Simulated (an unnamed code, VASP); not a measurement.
# Two plane-wave programs on MnSi3

```xyz
8
Lattice="5.5221 0.0000 0.0000 -2.7610 4.7822 0.0000 0.0000 0.0000 4.4323" Properties=species:S:1:pos:R:3 pbc="T T T"
Mn    0.0000    3.1882    1.1081
Mn    2.7610    1.5941    3.3242
Si    2.7610    3.1850    1.1081
Si   -1.3778    3.9836    3.3242
Si    1.3833    0.7986    1.1081
Si    0.0000    1.5973    3.3242
Si    4.1388    0.7986    1.1081
Si    1.3778    3.9836    3.3242
```

Alike in both runs: task single point; functional PBE; k mesh 6 × 6 × 4; occupations gaussian, width 0.1 eV; collinear spin.

|  | VASP | unnamed code |
| --- | --- | --- |
| version | VASP 6.6.1 | unnamed code |
| potentials or method | VASP PAW PBE potentials, release 64 (Mn_pv, Si) | scalar-relativistic, plane waves, PAW |
| plane-wave cutoff (eV) | 500 | 420 |
| valence electrons in the cell | 50 | 54 |

```csv
,VASP,unnamed code,unnamed code less VASP
gap on the k mesh at the Fermi level (eV),none,none,-
pressure (GPa),-5.0,-5.0,+0.03
"traceless stress, the component that is largest in VASP (GPa)",5.19,5.20,+0.005
rms of the force components (eV/Å),0.039,0.043,+0.0040
net moment per atom (μB),0.83,0.83,-0.001
size of the moment on the site where the two differ most (μB),3.21,3.22,+0.006
```

Site moments also hang on the region over which each program counts them. Atom by atom the forces differ by 0.004 eV/Å (rms over components). A gap of «none» marks a metal or a gap that the smearing closes. The functional is the same, so the differences come from potentials, cutoffs and numerics. VASP's potentials hold 50 valence electrons a cell and the unnamed code's 54, so a difference there can come from the potentials and not from the codes.

Time and hardware:

|  | VASP | unnamed code |
| --- | --- | --- |
| wall time | not given | 33 s |
| run on | 1 core | 1 thread |
| processor | virtual AMD Turin | AMD EPYC 7R43 (Zen 3) |
| launch command | `mpirun -np 1 vasp_std > vasp.out` | `dft run input.yaml --threads 1 --pin off --max-ram 2560MiB --backend cpu --events-out ev --progress --plain --runs-dir out` |

Each run was timed once on a host shared with other jobs, which can slow it. A time includes anything else that the run computed. The unnamed code was a development build. These times show the scale of the cost.
